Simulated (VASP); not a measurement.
# Ir (Fm-3m) in VASP: a series of runs

Ir is run at these levels: PBE; tasks: elastic constants.

All numbers are computed with VASP 6.6.1; they aren't measurements. Logs are shortened: lines on timing, memory, paths and dates and some standing lists are left out, and cuts for length are marked.

## (1) The cell of the first run

Symmetry: Fm-3m, No. 225, cubic system. The conventional cell has a = 3.845 Å, b = 3.845 Å, c = 3.845 Å, α = 90.00°, β = 90.00°, γ = 90.00°. Ir (site symmetry m-3m) has 12 Ir at 2.72 Å within 3.6 Å.

## (2) Elastic constants, PBE

INCAR reads:

```
ALGO = Normal
EDIFF = 1E-8
ENCUT = 600
GGA = PE
IBRION = 6
ISIF = 3
ISMEAR = -1
LASPH = True
LCHARG = False
LREAL = False
LWAVE = False
NELM = 80
NFREE = 2
NSW = 1
POTIM = 0.015
PREC = Accurate
SIGMA = 0.15
```

KPOINTS reads:

```
k-points
0
Gamma
  20 20 20
```

POSCAR reads:

```
Ir
1.0
    0.0000000000      1.9223023804      1.9223023804
    1.9223023804      0.0000000000      1.9223023804
    1.9223023804      1.9223023804      0.0000000000
Ir
1
Direct
    0.0000000000      0.0000000000      0.0000000000
```

Potentials or basis: VASP PAW PBE potentials, release 64 (Ir).

Started as:

```
> cat potpaw_PBE.64/Ir/POTCAR > POTCAR
> mpirun -np 1 vasp_std > vasp.out
```

OUTCAR:

```text
EDIFF = 1E-8
   ENCUT = 600
   GGA = PE
   IBRION = 6
   ISIF = 3
   ISMEAR = -1
   LASPH = True
   LREAL = False
   NELM = 80
   NFREE = 2
   NSW = 1
   POTIM = 0.015
   PREC = Accurate

 ion  position               nearest neighbor table
   1  0.000  0.000  0.000-

  LATTYP: Found a face centered cubic cell.
 ALAT       =     3.8446047608

  Lattice vectors:

 A1 = (   0.0000000000,   1.9223023804,   1.9223023804)
 A2 = (   1.9223023804,   0.0000000000,   1.9223023804)
 A3 = (   1.9223023804,   1.9223023804,   0.0000000000)

Analysis of symmetry for initial positions (statically):
=====================================================================
 Subroutine PRICEL returns:
 Original cell was already a primitive cell.

 Routine SETGRP: Setting up the symmetry group for a
 face centered cubic supercell.

 Subroutine GETGRP returns: Found 48 space group operations
 (whereof 48 operations were pure point group operations)
 out of a pool of 48 trial point group operations.

The static configuration has the point symmetry O_h .

Analysis of symmetry for dynamics (positions and initial velocities):
=====================================================================
 Subroutine PRICEL returns:
 Original cell was already a primitive cell.

 Routine SETGRP: Setting up the symmetry group for a
 face centered cubic supercell.

 Subroutine GETGRP returns: Found 48 space group operations
 (whereof 48 operations were pure point group operations)
 out of a pool of 48 trial point group operations.

The dynamic configuration has the point symmetry O_h .

 Subroutine INISYM returns: Found 48 space group operations
 (whereof 48 operations are pure point group operations),
 and found     1 'primitive' translations

----------------------------------------------------------------------------------------

                                     Primitive cell

  volume of cell :      14.2068

  direct lattice vectors                    reciprocal lattice vectors
     0.000000000  1.922302380  1.922302380    -0.260104760  0.260104760  0.260104760
     1.922302380  0.000000000  1.922302380     0.260104760 -0.260104760  0.260104760
     1.922302380  1.922302380  0.000000000     0.260104760  0.260104760 -0.260104760

  length of vectors
     2.718546097  2.718546097  2.718546097     0.450514660  0.450514660  0.450514660

  position of ions in fractional coordinates (direct lattice)
     0.000000000  0.000000000  0.000000000

  ion indices of the primitive-cell ions
   primitive index   ion index
                 1           1

----------------------------------------------------------------------------------------

 KPOINTS: k-points

Automatic generation of k-mesh.
 Grid dimensions read from file:
 generate k-points for:   20   20   20

 Generating k-lattice:

  Cartesian coordinates                     Fractional coordinates (reciprocal lattice)
    -0.013005238  0.013005238  0.013005238     0.050000000  0.000000000  0.000000000
     0.013005238 -0.013005238  0.013005238     0.000000000  0.050000000  0.000000000
     0.013005238  0.013005238 -0.013005238     0.000000000  0.000000000  0.050000000
[... 87 lines left out ...]
   LRPA    =     F    only Hartree local field effects (RPA)
 finite differences with symmetry
 non-spin polarized calculation
  energy-cutoff  :      600.00
  volume of cell :       14.21
 maximum number of plane-waves:       495
 NGX is ok and might be reduce to    24
   NGX = 11   NGY = 11   NGZ = 11

--------------------------------------- Ionic step        1  -------------------------------------------

 number of electron       9.0000000 magnetization

 Free energy of the ion-electron system (eV)
  ---------------------------------------------------
  ext. energy  EPLUGINS =         0.00000000
  ---------------------------------------------------
  free energy    TOTEN  =        -8.87751777 eV

  energy without entropy =       -8.80850912  energy(sigma->0) =       -8.84301345

------------------------ aborting loop because EDIFF is reached ----------------------------------------

  FORCE on cell =-STRESS in cart. coord.  units (eV):
  Direction    XX          YY          ZZ          XY          YZ          ZX
  --------------------------------------------------------------------------------------
  -------------------------------------------------------------------------------------
  Total        0.7727284      0.7727284      0.7727284      0.0000000      0.0000000      0.0000000
  in kB       87.1449708     87.1449708     87.1449708      0.0000000      0.0000000      0.0000000
  external PRESSURE =      87.1449708 kB  Pullay stress =       0.0000000 kB
[... 86 lines left out ...]
  FREE ENERGIE OF THE ION-ELECTRON SYSTEM (eV)
  ---------------------------------------------------
  free  energy   TOTEN  =        -8.8593954260 eV

  energy  without entropy=       -8.7923848945  energy(sigma->0) =       -8.82589016

[... ionic steps 4 to 12 ...]

--------------------------------------- Ionic step       13  -------------------------------------------

 number of electron       9.0000000 magnetization

------------------------ aborting loop because EDIFF is reached ----------------------------------------
[... 65 lines left out ...]
--------------------------------------- Ionic step       15  -------------------------------------------

 number of electron       9.0000000 magnetization

 Free energy of the ion-electron system (eV)
  ---------------------------------------------------
  ext. energy  EPLUGINS =         0.00000000
  ---------------------------------------------------
  free energy    TOTEN  =        -8.87751782 eV

  energy without entropy =       -8.80850924  energy(sigma->0) =       -8.84301353

 E-fermi :  10.2989     XC(G=0): -13.9629

 val. band max:       10.2934893911   @ k =  -0.4000   0.4500   0.0500
 cond. band min:      10.3178861476   @ k =   0.5000   0.4000   0.1000
 fundamental gap:      0.0243967564
 Fermi energy:        10.2989463300

 k-point     1 :       0.0000    0.0000    0.0000
  band No.  band energies     occupation
      1      -0.7406      2.00000
      2       6.4748      2.00000
      3       6.4748      2.00000
      4       6.4748      2.00000
      5       9.1448      1.99909
      6       9.1448      1.99909
      7      24.6683      0.00000
      8      30.2277      0.00000
[... 243 lines left out ...]
 k-point    24 :      -0.3500    0.0500    0.0000
  band No.  band energies     occupation
      1       2.3369      2.00000
      2       6.5357      2.00000
      3       6.6448      2.00000
      4       7.2952      2.00000
      5      10.1641      1.42141
      6      10.9426      0.02701
      7      20.5204      0.00000
      8      25.3985      0.00000

 [... further k-points ...]
[... 5 lines left out ...]
  --------------------------------------------------------------------------------------
  -------------------------------------------------------------------------------------
  Total        0.7726219      0.7726219      0.7726219      0.0000000      0.0000000      0.0000000
  in kB       87.1329679     87.1329679     87.1329679      0.0000000      0.0000000      0.0000000
  external PRESSURE =      87.1329679 kB  Pullay stress =       0.0000000 kB
[... 16 lines left out ...]
  FREE ENERGIE OF THE ION-ELECTRON SYSTEM (eV)
  ---------------------------------------------------
  free  energy   TOTEN  =        -8.8775178179 eV

  energy  without entropy=       -8.8085092448  energy(sigma->0) =       -8.84301353

 INTERNAL STRAIN TENSORS FROM STRAINED CELLS
 ============================================

 INTERNAL STRAIN TENSOR FOR ION    1 for displacements in x,y,z  (eV/Angst):
          X           Y           Z          XY          YZ          ZX
  --------------------------------------------------------------------------------
  x    -0.00000    -0.00000     0.00000     0.00000     0.00000    -0.00000
  y     0.00000     0.00000     0.00000     0.00000    -0.00000     0.00000
  z    -0.00000     0.00000    -0.00000     0.00000    -0.00000     0.00000

 INTERNAL STRAIN TENSORS FROM DISPLACED ATOMS
 ============================================

 INTERNAL STRAIN TENSOR FOR ION    1 for displacements in x,y,z  (eV/Angst):
          X           Y           Z          XY          YZ          ZX
  --------------------------------------------------------------------------------
  x     0.00000     0.00000     0.00000     0.00000     0.00000     0.00000
  y     0.00000     0.00000     0.00000     0.00000     0.00000     0.00000
  z     0.00000     0.00000     0.00000     0.00000     0.00000     0.00000

 Eigenvectors and eigenvalues of the dynamical matrix
 ----------------------------------------------------

   1 f  =    0.000000 THz     0.000000 2PiTHz    0.000000 cm-1     0.000000 meV
             X         Y         Z           dx          dy          dz
      0.000000  0.000000  0.000000     0.877262   -0.480011    0.000000

   2 f  =    0.000000 THz     0.000000 2PiTHz    0.000000 cm-1     0.000000 meV
             X         Y         Z           dx          dy          dz
      0.000000  0.000000  0.000000    -0.480011   -0.877262    0.000000

   3 f  =    0.000000 THz     0.000000 2PiTHz    0.000000 cm-1     0.000000 meV
             X         Y         Z           dx          dy          dz
      0.000000  0.000000  0.000000     0.000000    0.000000    1.000000

--------------------------------------------------------------------------------------------------------

 ELASTIC MODULI CONTR FROM IONIC RELAXATION (kBar)
 Direction    XX          YY          ZZ          XY          YZ          ZX
 --------------------------------------------------------------------------------
 XX           0.0000      0.0000      0.0000      0.0000      0.0000      0.0000
 YY           0.0000      0.0000      0.0000      0.0000      0.0000      0.0000
 ZZ           0.0000      0.0000      0.0000      0.0000      0.0000      0.0000
 XY           0.0000      0.0000      0.0000      0.0000      0.0000      0.0000
 YZ           0.0000      0.0000      0.0000      0.0000      0.0000      0.0000
 ZX           0.0000      0.0000      0.0000      0.0000      0.0000      0.0000
 --------------------------------------------------------------------------------

 TOTAL ELASTIC MODULI (kBar)
 Direction    XX          YY          ZZ          XY          YZ          ZX
 --------------------------------------------------------------------------------
 XX        6276.7303   2575.9473   2575.9473      0.0000     -0.0000     -0.0000
 YY        2575.9473   6276.7303   2575.9473      0.0000     -0.0000     -0.0000
 ZZ        2575.9473   2575.9473   6276.7303      0.0000      0.0000      0.0000
 XY           0.0000      0.0000      0.0000   2760.7588      0.0000      0.0000
 YZ          -0.0000     -0.0000      0.0000      0.0000   2760.7588      0.0000
 ZX          -0.0000     -0.0000      0.0000      0.0000      0.0000   2760.7588
 --------------------------------------------------------------------------------
```

It took 15 min on 1 thread of Intel Xeon Platinum 8488C (Sapphire Rapids), shared host; peak memory 0.61 GiB.

What came out:

```
Elastic constants C11, C12, C44 : 636, 266, 276 GPa
Voigt bulk modulus              : 390 GPa
```

Elastic tensor in Voigt notation (GPa, in the Cartesian axes of the cell as first typed):
```
636 266 266   0   0   0
266 636 266   0   0   0
266 266 636   0   0   0
  0   0   0 276   0   0
  0   0   0   0 276   0
  0   0   0   0   0 276
```

Clamped-ion elastic tensor (GPa):
```
636 266 266   0   0   0
266 636 266   0   0   0
266 266 636   0   0   0
  0   0   0 276   0   0
  0   0   0   0 276   0
  0   0   0   0   0 276
```

On the elastic constants: the cell is under a pressure of 8.7 GPa, the mean of the first three numbers on OUTCAR's first "in kB" line. VASP's IBRION = 6 tables leave the pressure out of the nine constants of the upper-left block (C11, C12, …, C33). This is a convention, and it matters only for a stressed cell: the moduli and the test of stability need the slopes of stress against strain, which include it. So 8.7 GPa was added to those nine, and the others, such as C44, are unchanged. That makes C11 636 GPa in place of 628, and the Voigt bulk modulus 390 GPa in place of 381. The table in the OUTCAR excerpt is as VASP printed it.

Caveat: the cell is under stress, which shifts elastic constants; spin-orbit coupling is left out, which moves the levels of the heavy elements.

## (3) Elastic constants, PBE

This run uses another cell than the first one, of 14.40 Å³/atom, 1.014 times its volume.

INCAR reads:

```
ALGO     = Normal         # electronic algorithm
EDIFF    = 1E-8           # SCF threshold, eV
ENCUT    = 600            # plane-wave cutoff, eV
GGA      = PE             # functional
IBRION   = 6              # ionic algorithm
ISIF     = 3              # what is computed and relaxed
ISMEAR   = -1             # smearing method
LASPH    = T              # aspherical terms in the spheres
LCHARG   = F              # write CHGCAR
LREAL    = F              # projectors in reciprocal space
LWAVE    = F              # write WAVECAR
NELM     = 100            # most SCF steps
NFREE    = 2            
NSW      = 1              # ionic steps
POTIM    = 0.015          # step
PREC     = Accurate       # precision mode
SIGMA    = 0.15           # smearing width, eV
```

KPOINTS is that of step 2.

POSCAR reads:

```
Ir
1.0
    0.0000000000      1.9309603768      1.9309603768
    1.9309603768      0.0000000000      1.9309603768
    1.9309603768      1.9309603768      0.0000000000
Ir
1
Direct
    0.0000000000      0.0000000000      0.0000000000
```

Potentials or basis: VASP PAW PBE potentials, release 64 (Ir).

Started as:

```
> cat potpaw_PBE.64/Ir/POTCAR > POTCAR
> mpirun -np 1 vasp_std > vasp.out
```

It took 14 min on 1 thread of Intel Xeon Platinum 8488C (Sapphire Rapids), shared host; peak memory 0.65 GiB.

The run converged. Its results:

```yaml
Elastic_constants_C11_C12_C44: 601, 245, 261 GPa
Voigt_bulk_modulus: 364 GPa
```

Elastic tensor in Voigt notation (GPa, in the Cartesian axes of the cell as first typed):
```
601 245 245   0   0   0
245 601 245   0   0   0
245 245 601   0   0   0
  0   0   0 261   0   0
  0   0   0   0 261   0
  0   0   0   0   0 261
```

Clamped-ion elastic tensor (GPa):
```
601 245 245   0   0   0
245 601 245   0   0   0
245 245 601   0   0   0
  0   0   0 261   0   0
  0   0   0   0 261   0
  0   0   0   0   0 261
```

On the elastic constants: here the cell is under a pressure of 3.6 GPa, so 3.6 GPa was added to the nine constants of the upper-left block (C11, C12, …, C33). That makes C11 601 GPa in place of 597, and the Voigt bulk modulus 364 GPa in place of 360.

Caveat: the cell is under stress, which shifts elastic constants; spin-orbit coupling is left out, which moves the levels of the heavy elements.
